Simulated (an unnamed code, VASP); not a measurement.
## One calculation of Pt, two programs

File INCAR:

```
ALGO = Normal ; EDIFF = 1E-6
ENCUT = 500 ; GGA = PE
GGA_COMPAT = F ; ISIF = 2
ISMEAR = 0 ; LASPH = T
LCHARG = F ; LREAL = F
LWAVE = F ; NBANDS = 17
NELM = 120 ; PREC = Accurate
SIGMA = 0.15
```

File KPOINTS:

```
k-points
0
Gamma
  24 24 24
```

POSCAR

```
Pt
1.0
    0.0000000000     -1.9850550544     -1.9850550544
   -1.9850550544      0.0000000000     -1.9850550544
    1.9850550544      1.9850550544     -3.9701101089
Pt
2
Direct
    0.5154245706      0.5154245706      0.5000000000
   -0.0154245706     -0.0154245706      0.0000000000
```

Input for the unnamed code:

```yaml
crystal:
  lattice:
    - [0.0, -1.9850550544, -1.9850550544]
    - [-1.9850550544, 0.0, -1.9850550544]
    - [1.9850550544, 1.9850550544, -3.9701101089]
  atoms:
    - { symbol: Pt, position: [0.5154245706, 0.5154245706, 0.5] }
    - { symbol: Pt, position: [-0.0154245706, -0.0154245706, 0.0] }
basis:
  ecutwfc: 420
kpoints:
  mp_grid: { grid: [24, 24, 24] }
hamiltonian:
  xc: pbe
scf:
  occupations: { method: gaussian, width: 0.15 }
output:
  forces: true
  stress: true
  eigenvalues: true
```

Change from the starting cell: mode 4 (89.5 1/cm) frozen in, largest displacement +0.075 Å.

Alike in both runs: task single point; functional PBE; k mesh 24 × 24 × 24; occupations gaussian, width 0.15 eV; no spin polarisation.

```csv
,VASP,unnamed code
version,VASP 6.6.1,unnamed code
potentials or method,"VASP PAW PBE potentials, release 64 (Pt)","scalar-relativistic, plane waves, PAW"
plane-wave cutoff (eV),500,420
valence electrons in the cell,20,36
```

The unnamed code gave:

| Item | Value |
| --- | --- |
| gap on the k mesh at the Fermi level (eV) | none |
| pressure (GPa) | 0.7 |
| traceless stress, the component that is largest in VASP (GPa) | 0.96 |
| rms of the force components (eV/Å) | 0.227 |

Estimate VASP's values.

gap on the k mesh at the Fermi level (eV): none; pressure (GPa): 0.2; traceless stress, the component that is largest in VASP (GPa): 0.95; rms of the force components (eV/Å): 0.225.

Atom by atom the forces differ by 0.002 eV/Å (rms over components). A gap of «none» marks a metal or a gap that the smearing closes. VASP's potentials hold 20 valence electrons a cell and the unnamed code's 36, so a difference there can come from the potentials and not from the codes.

Neither program's run includes spin-orbit coupling.

Time and hardware:

|  | unnamed code | VASP |
| --- | --- | --- |
| wall time | 46 s | not given |
| run on | 2 threads | 1 core |
| processor | Intel Xeon at 2.7 GHz | virtual AMD Turin |
| launch command | `dft run input.yaml --threads 2 --pin off --max-ram 5120MiB --backend cpu --events-out ev --progress --plain --runs-dir out` | `mpirun -np 1 vasp_std > vasp.out` |

Each time is that of a single run on a host shared with other jobs, which can slow it. A time includes anything else that the run computed. The unnamed code was a development build.
